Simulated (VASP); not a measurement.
# NiO (F-43m) in VASP: single point with PBE+U

Aim: the single point of NiO with PBE+U.

All numbers are computed with VASP 6.6.1; they aren't measurements. Logs are shortened: lines on timing, memory, paths and dates and some standing lists are left out, and cuts for length are marked.

## Step 1: The cell of the first run

The structure is cubic, space group F-43m (No. 216). The conventional cell has a = 4.649 Å, b = 4.649 Å, c = 4.649 Å, α = 90.00°, β = 90.00°, γ = 90.00°. Within 2.7 Å of Ni (site symmetry -43m) lie 4 O at 2.01 Å. Within 2.7 Å of O (site symmetry -43m) lie 4 Ni at 2.01 Å.

## Step 2: Single point, PBE+U

INCAR reads:

```
PREC = Accurate ; ENCUT = 520
EDIFF = 1E-7 ; ISMEAR = 0
SIGMA = 0.05 ; LREAL = False
LASPH = True ; NELM = 150
ALGO = Normal ; ISIF = 2
LWAVE = False ; LCHARG = True
LMAXMIX = 4 ; LDAU = True
LDAUTYPE = 2 ; LDAUL = 2 -1
LDAUU = 6.2 0 ; LDAUJ = 0 0
LDAUPRINT = 1 ; GGA = PE
LELF = True ; LVHAR = True
NBANDS = 15
```

KPOINTS reads:

```
regular mesh
0
Gamma
  10 10 10
```

POSCAR reads:

```
NiO
1.0
    0.0000000000      2.3247345634      2.3247345634
    2.3247345634      0.0000000000      2.3247345634
    2.3247345634      2.3247345634      0.0000000000
Ni O
1 1
Direct
    0.0000000000      0.0000000000      0.0000000000
    0.2500000000      0.2500000000      0.2500000000
```

Potentials or basis: VASP PAW PBE potentials, release 64 (Ni, O).

Run with:

```console
$ cat potpaw_PBE.64/Ni/POTCAR potpaw_PBE.64/O/POTCAR > POTCAR
$ mpirun -np 1 vasp_std > vasp.out
```

OUTCAR:

```text
PREC = Accurate
   ENCUT = 520
   EDIFF = 1E-7
   ISMEAR = 0
   LREAL = False
   LASPH = True
   NELM = 150
   ISIF = 2
   GGA = PE

 ion  position               nearest neighbor table
   1  0.000  0.000  0.000-   2 2.01   2 2.01   2 2.01   2 2.01
   2  0.250  0.250  0.250-   1 2.01   1 2.01   1 2.01   1 2.01

  LATTYP: Found a face centered cubic cell.
 ALAT       =     4.6494691268

  Lattice vectors:

 A1 = (   0.0000000000,   2.3247345634,   2.3247345634)
 A2 = (   2.3247345634,   0.0000000000,   2.3247345634)
 A3 = (   2.3247345634,   2.3247345634,   0.0000000000)

Analysis of symmetry for initial positions (statically):
=====================================================================
 Subroutine PRICEL returns:
 Original cell was already a primitive cell.

 Routine SETGRP: Setting up the symmetry group for a
 face centered cubic supercell.

 Subroutine GETGRP returns: Found 24 space group operations
 (whereof 24 operations were pure point group operations)
 out of a pool of 48 trial point group operations.

The static configuration has the point symmetry T_d .

Analysis of symmetry for dynamics (positions and initial velocities):
=====================================================================
 Subroutine PRICEL returns:
 Original cell was already a primitive cell.

 Routine SETGRP: Setting up the symmetry group for a
 face centered cubic supercell.

 Subroutine GETGRP returns: Found 24 space group operations
 (whereof 24 operations were pure point group operations)
 out of a pool of 48 trial point group operations.

The dynamic configuration has the point symmetry T_d .

 Subroutine INISYM returns: Found 24 space group operations
 (whereof 24 operations are pure point group operations),
 and found     1 'primitive' translations

----------------------------------------------------------------------------------------

                                     Primitive cell

  volume of cell :      25.1275

[... 145 lines left out ...]
 -0.0000  0.7812  0.0000 -0.0000  0.0000
 -0.0000  0.0000  0.9599  0.0000 -0.0000
 -0.0000 -0.0000  0.0000  0.7812  0.0000
  0.0000  0.0000 -0.0000  0.0000  0.9599

 occupancies and eigenvectors

  o =  0.7812  v =  1.0000  0.0000  0.0000  0.0000  0.0000  0.0000  0.0000  0.0000  0.0000  0.0000      0.0000  0.0000  0.0000  0.0000  0.0000  0.0000  0.0000  0.0000  0.0000  0.0000
  o =  0.7812  v =  0.0000  0.8784 -0.0000  0.4780  0.0000  0.0000  0.0000  0.0000  0.0000  0.0000      0.0000  0.0000  0.0000  0.0000  0.0000  0.0000  0.0000  0.0000  0.0000  0.0000
  o =  0.7812  v =  0.0000  0.0000  0.0000  0.0000  0.0000  1.0000  0.0000  0.0000  0.0000  0.0000      0.0000  0.0000  0.0000  0.0000  0.0000  0.0000  0.0000  0.0000  0.0000  0.0000
  o =  0.7812  v =  0.0000  0.0000  0.0000  0.0000  0.0000  0.0000  0.8784 -0.0000  0.4780  0.0000      0.0000  0.0000  0.0000  0.0000  0.0000  0.0000  0.0000  0.0000  0.0000  0.0000
  o =  0.7812  v =  0.0000  0.0000  0.0000  0.0000  0.0000  0.0000 -0.4780 -0.0000  0.8784  0.0000      0.0000  0.0000  0.0000  0.0000  0.0000  0.0000  0.0000  0.0000  0.0000  0.0000
  o =  0.7812  v =  0.0000 -0.4780 -0.0000  0.8784  0.0000  0.0000  0.0000  0.0000  0.0000  0.0000      0.0000  0.0000  0.0000  0.0000  0.0000  0.0000  0.0000  0.0000  0.0000  0.0000
  o =  0.9599  v =  0.0000  0.0000  0.0000  0.0000  0.0000  0.0000 -0.0000 -0.9922 -0.0000  0.1250      0.0000  0.0000  0.0000  0.0000  0.0000  0.0000  0.0000  0.0000  0.0000  0.0000
  o =  0.9599  v =  0.0000 -0.0000 -0.9922 -0.0000  0.1250  0.0000  0.0000  0.0000  0.0000  0.0000      0.0000  0.0000  0.0000  0.0000  0.0000  0.0000  0.0000  0.0000  0.0000  0.0000
  o =  0.9599  v =  0.0000  0.0000 -0.1250  0.0000 -0.9922  0.0000  0.0000  0.0000  0.0000  0.0000      0.0000  0.0000  0.0000  0.0000  0.0000  0.0000  0.0000  0.0000  0.0000  0.0000
  o =  0.9599  v =  0.0000  0.0000  0.0000  0.0000  0.0000  0.0000  0.0000 -0.1250  0.0000 -0.9922      0.0000  0.0000  0.0000  0.0000  0.0000  0.0000  0.0000  0.0000  0.0000  0.0000

 number of electron      16.0000000 magnetization

 Free energy of the ion-electron system (eV)
  ---------------------------------------------------
  ext. energy  EPLUGINS =         0.00000000
  ---------------------------------------------------
  free energy    TOTEN  =        -7.28824225 eV

  energy without entropy =       -7.28314827  energy(sigma->0) =       -7.28569526

 E-fermi :   3.4636     XC(G=0): -10.5465

 val. band max:        3.4581062698   @ k =   0.5000   0.2000   0.0000
 cond. band min:       3.4802361410   @ k =   0.4000   0.2000   0.1000
 fundamental gap:      0.0221298712
 Fermi energy:         3.4635594230

 k-point     1 :       0.0000    0.0000    0.0000
  band No.  band energies     occupation
      1     -15.0729      2.00000
      2      -1.1586      2.00000
      3      -1.1586      2.00000
      4      -1.1586      2.00000
      5       0.9722      2.00000
      6       0.9722      2.00000
      7       4.5045      0.00000
      8       4.5045      0.00000
      9       4.5045      0.00000
     10       4.7937      0.00000
     11      18.1578      0.00000
     12      18.1578      0.00000
     13      18.1578      0.00000
     14      23.9142      0.00000
[... 401 lines left out ...]
      2      -2.1048      2.00000
      3      -0.6965      2.00000
      4      -0.6690      2.00000
      5       1.1255      2.00000
      6       1.1726      2.00000
      7       2.7426      2.00000
      8       3.2493      2.00000
      9       3.2857      2.00000
     10       8.9693      0.00000
     11      14.1948      0.00000
     12      15.1476      0.00000
     13      17.8419      0.00000
     14      18.3112      0.00000
     15      25.7203      0.00000

 [... further k-points ...]
[... 5 lines left out ...]
  --------------------------------------------------------------------------------------
  -------------------------------------------------------------------------------------
  Total       -3.3230442     -3.3230442     -3.3230442      0.0000000      0.0000000     -0.0000000
  in kB     -211.8832335   -211.8832335   -211.8832335      0.0000000      0.0000000     -0.0000000
  external PRESSURE =    -211.8832335 kB  Pullay stress =       0.0000000 kB

 VOLUME and BASIS-vectors are now :
 -----------------------------------------------------------------------------
  energy-cutoff  :      520.00
  volume of cell :       25.13
      direct lattice vectors                 reciprocal lattice vectors
     0.000000000  2.324734563  2.324734563    -0.215078318  0.215078318  0.215078318
     2.324734563  0.000000000  2.324734563     0.215078318 -0.215078318  0.215078318
     2.324734563  2.324734563  0.000000000     0.215078318  0.215078318 -0.215078318

 POSITION                                       TOTAL-FORCE (eV/Angst)
 -----------------------------------------------------------------------------------
      0.00000      0.00000      0.00000         0.000000      0.000000      0.000000
      1.16237      1.16237      1.16237        -0.000000     -0.000000     -0.000000
 -----------------------------------------------------------------------------------
    total drift:                                0.000000      0.000000      0.000000

  FREE ENERGIE OF THE ION-ELECTRON SYSTEM (eV)
  ---------------------------------------------------
  free  energy   TOTEN  =        -7.2882422504 eV

  energy  without entropy=       -7.2831482686  energy(sigma->0) =       -7.28569526
```

OSZICAR:

```text
N       E                     dE             d eps       ncg     rms          rms(c)
DAV:   1     0.883662799920E+02    0.88366E+02   -0.77844E+03  1433   0.129E+03
DAV:   2    -0.260404543403E+01   -0.90970E+02   -0.80122E+02  1522   0.252E+02
DAV:   3    -0.855042657752E+01   -0.59464E+01   -0.57951E+01  1592   0.728E+01
DAV:   4    -0.860533492938E+01   -0.54908E-01   -0.54882E-01  1691   0.709E+00
DAV:   5    -0.860632508730E+01   -0.99016E-03   -0.99015E-03  1739   0.981E-01    0.118E+01
DAV:   6    -0.902060714301E+01   -0.41428E+00   -0.15135E+01  1489   0.670E+01    0.144E+01
DAV:   7    -0.724986098184E+01    0.17707E+01   -0.85291E+00  1452   0.620E+01    0.427E+00
DAV:   8    -0.726362189516E+01   -0.13761E-01   -0.35998E-01  1650   0.970E+00    0.195E+00
DAV:   9    -0.728619413892E+01   -0.22572E-01   -0.41041E-02  1876   0.311E+00    0.301E-01
DAV:  10    -0.728770910182E+01   -0.15150E-02   -0.12866E-02  1837   0.181E+00    0.168E-01
DAV:  11    -0.728820932936E+01   -0.50023E-03   -0.14782E-03  1582   0.943E-01    0.454E-02
DAV:  12    -0.728823729898E+01   -0.27970E-04   -0.30376E-04  1697   0.178E-01    0.118E-02
DAV:  13    -0.728824183381E+01   -0.45348E-05   -0.53311E-06  1823   0.523E-02    0.476E-03
DAV:  14    -0.728824225982E+01   -0.42601E-06   -0.14206E-06  1706   0.151E-02    0.249E-03
DAV:  15    -0.728824225038E+01    0.94376E-08   -0.26711E-07  1365   0.722E-03
   1 F= -.72882423E+01 E0= -.72856953E+01  d E =-.509398E-02
```

It took 42 s on 1 thread of AMD EPYC 7R43 (Zen 3), shared host; peak memory 0.11 GiB.

Results:

```
Free energy            : -7.2882 eV
Pressure               : -21.2 GPa
Band gap on the k mesh : zero (band 8 reaches 4.50 eV, above the bottom of band 9 at 2.87 eV)
```

Eigenvalues of the final occupation matrices:
```csv
site,spin,trace,eigenvalues
site 1 d,1,4.26,0.78 0.78 0.78 0.96 0.96
site 1 d,2,4.26,0.78 0.78 0.78 0.96 0.96
```

Caveat: the run has no spin polarisation; U without spin polarisation on a metal has little footing.
